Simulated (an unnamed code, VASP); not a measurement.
BP: VASP beside the unnamed code

File INCAR:

```
ALGO = Normal ; EDIFF = 1E-6
ENCUT = 500 ; GGA = PS
GGA_COMPAT = False ; ISIF = 2
ISMEAR = -1 ; LASPH = True
LCHARG = True ; LELF = True
LREAL = False ; LVHAR = True
LWAVE = False ; NBANDS = 11
NELM = 120 ; PREC = Accurate
SIGMA = 0.1
```

KPOINTS

```
k-points
0
Gamma
  4 4 4
```

The input POSCAR:

```
BP
1.0
    0.0000000000      2.2690000000      2.2690000000
    2.2690000000      0.0000000000      2.2690000000
    2.2690000000      2.2690000000      0.0000000000
B P
1 1
Direct
    0.0557500000      0.0082800000      0.9994500000
    0.2739700000      0.2327200000      0.2374900000
```

Input for the unnamed code:

```yaml
crystal:
  lattice:
    - [0.0, 2.269, 2.269]
    - [2.269, 0.0, 2.269]
    - [2.269, 2.269, 0.0]
  atoms:
    - { symbol: B, position: [0.05575, 0.00828, 0.99945] }
    - { symbol: P, position: [0.27397, 0.23272, 0.23749] }
accuracy: high
kpoints:
  mp_grid: { grid: [4, 4, 4] }
hamiltonian:
  xc: pbesol
scf:
  mixing: { algorithm: msr1, beta: 0.4, ndim: 4 }
  occupations: { method: fermi_dirac, width: 0.1 }
  eigensolver: { kind: davidson, mixed_precision: false }
output:
  dos: { de: 0.05, method: { smearing: { sigma: 0.1 } } }
  forces: true
```

Alike in both runs: task single point; functional PBEsol; k mesh 4 × 4 × 4; occupations fermi-dirac, width 0.1 eV; no spin polarisation.

|  | VASP | unnamed code |
| --- | --- | --- |
| version | VASP 6.6.1 | unnamed code |
| potentials or method | VASP PAW PBE potentials, release 64 (B, P) | plane waves, PAW |
| plane-wave cutoff (eV) | 500 | 420 |
| valence electrons in the cell | 8 | 8 |

```csv
,VASP,unnamed code,unnamed code less VASP
gap on the k mesh at the Fermi level (eV),none,none,-
rms of the force components (eV/Å),2.574,2.578,+0.0037
```

VASP's potentials were made for PBE, not for PBEsol. Atom by atom the forces differ by 0.004 eV/Å (rms over components). A gap of «none» marks a metal or a gap that the smearing closes. The functional is the same, so the differences come from potentials, cutoffs and numerics.

The k mesh is coarse, so the values compare programs but aren't converged.

Time and hardware:

|  | VASP | unnamed code |
| --- | --- | --- |
| wall time | not given | 0.94 s |
| run on | 1 core | 1 thread |
| processor | AMD EPYC 7R43 (Zen 3) | Arm Neoverse V2 |
| launch command | `mpirun -np 1 vasp_std > vasp.out` | `dft run input.yaml --threads 1 --pin off --max-ram 3072MiB --backend cpu --events-out ev --progress --plain --runs-dir out` |

Each run was timed once on a host shared with other jobs, which can slow it. A time includes anything else that the run computed. The unnamed code was a development build. These times show the scale of the cost.
